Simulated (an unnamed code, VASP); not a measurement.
**One calculation of Ge, two programs**

File INCAR:

```
SYSTEM = Ge
PREC     = Accurate       ! precision mode
ENCUT    = 520            ! plane-wave cutoff, eV
EDIFF    = 1E-6           ! SCF threshold, eV
ISMEAR   = -1             ! smearing method
SIGMA    = 0.04           ! smearing width, eV
LREAL    = .FALSE.        ! projectors in reciprocal space
LASPH    = .TRUE.         ! aspherical terms in the spheres
NELM     = 100            ! most SCF steps
ALGO     = Normal         ! electronic algorithm
ISIF     = 2              ! what is computed and relaxed
LWAVE    = .FALSE.        ! write WAVECAR
LCHARG   = .FALSE.        ! write CHGCAR
GGA      = PE             ! functional
NBANDS   = 21             ! bands
```

The input KPOINTS:

```
regular mesh
0
G
  5 5 5
  0 0 0
```

The input POSCAR:

```
Ge
1.0
    4.0904100000      0.0000000000      0.0000000000
   -2.0452000000      3.5424000000      0.0000000000
    0.0000000000      0.0000000000      3.3265800000
Ge
2
Direct
    0.6666700000      0.3333300000      0.1408600000
    0.3333300000      0.6666700000      0.8591400000
```

File input.yaml:

```yaml
crystal:
  lattice:
    - [4.09041, 0.0, 0.0]
    - [-2.0452, 3.5424, 0.0]
    - [0.0, 0.0, 3.32658]
  atoms:
    - { symbol: Ge, position: [0.66667, 0.33333, 0.14086] }
    - { symbol: Ge, position: [0.33333, 0.66667, 0.85914] }
kpoints:
  mp_grid: { grid: [5, 5, 5] }
scf:
  occupations: { method: fermi_dirac, width: 0.04 }
hamiltonian:
  xc: pbe
  pseudopotentials: { kind: all_electron, lapw: { basis_error: 0.002 } }
output:
  forces: true
  stress: true
  eigenvalues: true
```

Alike in both runs: task single point; functional PBE; k mesh 5 × 5 × 5; occupations fermi-dirac, width 0.04 eV; no spin polarisation.

```csv
,VASP,unnamed code
version,VASP 6.6.1,unnamed code
potentials or method,"VASP PAW PBE potentials, release 64 (Ge_d), cutoff 520 eV","all-electron LAPW, scalar-relativistic"
```

|  | VASP | unnamed code | unnamed code less VASP |
| --- | --- | --- | --- |
| gap on the k mesh at the Fermi level (eV) | none | none | - |
| pressure (GPa) | -2.1 | -2.1 | +0.04 |
| traceless stress, the component that is largest in VASP (GPa) | -2.09 | -2.10 | -0.006 |
| rms of the force components (eV/Å) | 0.078 | 0.077 | -0.0013 |

Atom by atom the forces differ by 0.001 eV/Å (rms over components). A gap of «none» marks a metal or a gap that the smearing closes. The unnamed code ran all-electron here, and VASP with PAW potentials.

The k mesh is coarse, so the values compare programs but aren't converged. Noted on the unnamed code's run: the k mesh is thin for a metal, which can move the energy by tens of meV per atom.

Time and hardware:

- unnamed code: 13 s of wall time on 1 thread of an Intel Xeon at 2.5 GHz (Skylake/Cascade Lake), started by `dft run input.yaml --threads 1 --pin off --max-ram 3072MiB --backend cpu --events-out ev --progress --plain --runs-dir out`.

Each run was timed once on a host shared with other jobs, which can slow it. A run may also have computed things that aren't shown. The unnamed code was a development build. These times show the scale of the cost.
